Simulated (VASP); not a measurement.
# Cr in VASP: further runs

Cr is run at these levels: PBEsol; tasks: single point.

All numbers are computed with VASP 6.6.1; they aren't measurements. Logs are shortened: lines on timing, memory, paths and dates and some standing lists are left out, and cuts for length are marked.

### Step 1. The cell of the first run

It takes space group Im-3m (No. 229, cubic). Conventional cell: a = 2.814 Å, b = 2.814 Å, c = 2.814 Å, α = 90.00°, β = 90.00°, γ = 90.00°. Cr (site symmetry m-3m) has 14 Cr at 2.44 to 2.81 Å within 3.2 Å.

### Step 2. Single point, PBEsol

The input, INCAR:

```
PREC = Accurate
ENCUT = 520
EDIFF = 1E-6
ISMEAR = 1
SIGMA = 0.1
LREAL = F
LASPH = T
NELM = 60
ALGO = Normal
ISIF = 2
LWAVE = F
LCHARG = T
GGA = PS
LELF = T
LVHAR = T
NBANDS = 19
```

The input, KPOINTS:

```
Automatic mesh
0
Gamma
  18 18 18
```

The input, POSCAR:

```
Cr
1.0
    2.8142940358      0.0000000000      0.0000000000
    0.0000000000      2.8142940358      0.0000000000
    0.0000000000      0.0000000000      2.8142940358
Cr
2
Direct
    0.0000000000      0.0000000000      0.0000000000
    0.5000000000      0.5000000000      0.5000000000
```

Potentials or basis: VASP PAW PBE potentials, release 64 (Cr_pv).

Started as:

```console
cat potpaw_PBE.64/Cr_pv/POTCAR > POTCAR
mpirun -np 1 vasp_std > vasp.out
```

OUTCAR:

```text
PREC = Accurate
   ENCUT = 520
   EDIFF = 1E-6
   ISMEAR = 1
   LREAL = F
   LASPH = T
   NELM = 60
   ISIF = 2
   GGA = PS

 ion  position               nearest neighbor table
   1  0.000  0.000  0.000-   2 2.44   2 2.44   2 2.44   2 2.44   2 2.44   2 2.44   2 2.44   2 2.44

   2  0.500  0.500  0.500-   1 2.44   1 2.44   1 2.44   1 2.44   1 2.44   1 2.44   1 2.44   1 2.44

  LATTYP: Found a simple cubic cell.
 ALAT       =     2.8142940358

  Lattice vectors:

 A1 = (   2.8142940358,   0.0000000000,   0.0000000000)
 A2 = (   0.0000000000,   2.8142940358,   0.0000000000)
 A3 = (   0.0000000000,   0.0000000000,   2.8142940358)

Analysis of symmetry for initial positions (statically):
=====================================================================
 Subroutine PRICEL returns following result:

  LATTYP: Found a body centered cubic cell.
 ALAT       =     2.8142940358

  Lattice vectors:

 A1 = (   1.4071470179,   1.4071470179,  -1.4071470179)
 A2 = (  -1.4071470179,   1.4071470179,   1.4071470179)
 A3 = (   1.4071470179,  -1.4071470179,   1.4071470179)

   2 primitive cells build up your supercell.

 Routine SETGRP: Setting up the symmetry group for a
 simple cubic supercell.

 Subroutine GETGRP returns: Found 48 space group operations
 (whereof 48 operations were pure point group operations)
 out of a pool of 48 trial point group operations.

The static configuration has the point symmetry O_h .

Analysis of symmetry for dynamics (positions and initial velocities):
=====================================================================
 Subroutine PRICEL returns following result:

  LATTYP: Found a body centered cubic cell.
 ALAT       =     2.8142940358

  Lattice vectors:

 A1 = (   1.4071470179,   1.4071470179,  -1.4071470179)
 A2 = (  -1.4071470179,   1.4071470179,   1.4071470179)
 A3 = (   1.4071470179,  -1.4071470179,   1.4071470179)

   2 primitive cells build up your supercell.

 Routine SETGRP: Setting up the symmetry group for a
 simple cubic supercell.

 Subroutine GETGRP returns: Found 48 space group operations
 (whereof 48 operations were pure point group operations)
 out of a pool of 48 trial point group operations.

[... 89 lines left out ...]
   PREC   = accura    normal or accurate (medium, high low for compatibility)
   ISTART =      0    job   : 0-new  1-cont  2-samecut
   ICHARG =      2    charge: 1-file 2-atom 10-const
   ISPIN  =      1    spin polarized calculation?
   LNONCOLLINEAR =      F non collinear calculations
   LSORBIT =      F    spin-orbit coupling
   LASPH  =      T    aspherical Exc in radial PAW
   ENCUT  =  520.0 eV  38.22 Ry    6.18 a.u.   5.23  5.23  5.23*2*pi/ulx,y,z
   NELM   =     60;   NELMIN=  2; NELMDL= -5     # of ELM steps
   EDIFF  = 0.1E-05   stopping-criterion for ELM
   LREAL  =      F    real-space projection
   EDIFFG = 0.1E-04   stopping-criterion for IOM
   NSW    =      0    number of steps for IOM
   IBRION =     -1    ionic relax: 0-MD 1-quasi-New 2-CG
   NFREE  =      0    steps in history (QN), initial steepest desc. (CG)
   ISIF   =      2    stress and relaxation
   ISYM   =      2    0-nonsym 1-usesym 2-fastsym
   POTIM  = 0.5000    time-step for ionic-motion
   TEBEG  =    0.0;   TEEND  =   0.0 temperature during run
   PSTRESS=    0.0 pullay stress
   NELECT =      24.0000    total number of electrons
   NUPDOWN=      -1.0000    fix difference up-down
   EMIN   =  10.00;   EMAX   =-10.00  energy-range for DOS
   EFERMI =   0.00;   METHOD = LEGACY
   ISMEAR =     1;   SIGMA  =   0.10  broadening in eV -4-tet -1-fermi 0-gaus
   EFERMI_NEDOS =   21; number of points for ismear=-14 and -15
   IALGO  =     38    algorithm
   IMIX   =      4    mixing-type and parameters
     AMIX     =   0.40;   BMIX     =  1.00
     AMIX_MAG =   1.60;   BMIX_MAG =  1.00
  volume/ion in A,a.u.               =      11.14        75.21
  Fermi-wavevector in a.u.,A,eV,Ry     =   1.677937  3.170842 38.306852  2.815474
  Thomas-Fermi vector in A             =   2.762115
   LORBIT       =      0    0 simple, 1 ext, 2 COOP (PROOUT), +10 PAW based schemes
   GGA     = PS    functional components
   LHFCALC =     F    Hartree Fock is set to
   AEXX    =    0.0000 exact exchange contribution
   IVDW    =     0    specifies the selected vdW correction
   LEPSILON=     F    determine dielectric tensor
   LRPA    =     F    only Hartree local field effects (RPA)
 non-spin polarized calculation
 Methfessel and Paxton  Order N= 1 SIGMA  =   0.10
  energy-cutoff  :      520.00
  volume of cell :       22.29
 maximum number of plane-waves:       624
 NGX is ok and might be reduce to    24
   NGX = 11   NGY = 11   NGZ = 11

 number of electron      24.0000016 magnetization

 Free energy of the ion-electron system (eV)
  ---------------------------------------------------
  ext. energy  EPLUGINS =         0.00000000
  ---------------------------------------------------
  free energy    TOTEN  =       -20.48444672 eV

  energy without entropy =      -20.48457204  energy(sigma->0) =      -20.48448849

 E-fermi :  11.3617     XC(G=0): -14.0451

 val. band max:       11.3598161888   @ k =   0.4444   0.1111   0.0000
 cond. band min:      11.3712001147   @ k =   0.3333   0.0556   0.0000
 fundamental gap:      0.0113839259
 Fermi energy:        11.3617294988

 k-point     1 :       0.0000    0.0000    0.0000
  band No.  band energies     occupation
      1     -31.8960      2.00000
      2     -31.8960      2.00000
      3     -31.8960      2.00000
      4     -31.1876      2.00000
      5     -31.1876      2.00000
      6     -31.1876      2.00000
[... 505 lines left out ...]
      6     -31.2862      2.00000
[... 11 lines left out ...]
     18      16.5927      0.00000
     19      18.4513      0.00000

 [... further k-points ...]

------------------------ aborting loop because EDIFF is reached ----------------------------------------

  FORCE on cell =-STRESS in cart. coord.  units (eV):
  Direction    XX          YY          ZZ          XY          YZ          ZX
  --------------------------------------------------------------------------------------
  -------------------------------------------------------------------------------------
  Total       -0.0822748     -0.0822748     -0.0822748      0.0000000      0.0000000      0.0000000
  in kB       -5.9138349     -5.9138349     -5.9138349      0.0000000      0.0000000      0.0000000
  external PRESSURE =      -5.9138349 kB  Pullay stress =       0.0000000 kB

 VOLUME and BASIS-vectors are now :
 -----------------------------------------------------------------------------
  energy-cutoff  :      520.00
  volume of cell :       22.29
      direct lattice vectors                 reciprocal lattice vectors
     2.814294036  0.000000000  0.000000000     0.355328899  0.000000000  0.000000000
     0.000000000  2.814294036  0.000000000     0.000000000  0.355328899  0.000000000
     0.000000000  0.000000000  2.814294036     0.000000000  0.000000000  0.355328899

 POSITION                                       TOTAL-FORCE (eV/Angst)
 -----------------------------------------------------------------------------------
      0.00000      0.00000      0.00000         0.000000      0.000000      0.000000
      1.40715      1.40715      1.40715        -0.000000     -0.000000     -0.000000
 -----------------------------------------------------------------------------------
    total drift:                                0.000000      0.000000     -0.000000

  FREE ENERGIE OF THE ION-ELECTRON SYSTEM (eV)
  ---------------------------------------------------
  free  energy   TOTEN  =       -20.4844467203 eV

  energy  without entropy=      -20.4845720409  energy(sigma->0) =      -20.48448849
```

stdout:

```text
POSCAR found type information on POSCAR Cr
 POSCAR found :  1 types and       2 ions
 scaLAPACK will be used
 -----------------------------------------------------------------------------
|                                                                             |
|                                                                             |
|     You enforced a specific xc type in the INCAR file but a different       |
|     I HOPE YOU KNOW WHAT YOU ARE DOING!                                     |
|                                                                             |
 -----------------------------------------------------------------------------

 LDA part: xc-table for (Slater+PW92), standard interpolation
 POSCAR, INCAR and KPOINTS ok, starting setup
 FFT: planning ... GRIDC
 FFT: planning ... GRID_SOFT
 FFT: planning ... GRID
 WAVECAR not read
 entering main loop
```

Run time: 33 s. Hardware: 1 thread of Intel Xeon Platinum 8488C (Sapphire Rapids), shared host; peak memory 0.19 GiB.

What came out:

- Free energy: -20.4844 eV
- Pressure: -0.6 GPa
- Band gap on the k mesh: zero (band 12 reaches 12.53 eV, above the bottom of band 13 at 10.92 eV)

Caveat: the PAW data sets were made with another functional, which shifts forces and pressure a little; the run has no spin polarisation. Spin polarisation is off, so any magnetic state and its effect on volume and gap are missing.

(Continued in part 2 of 2.)
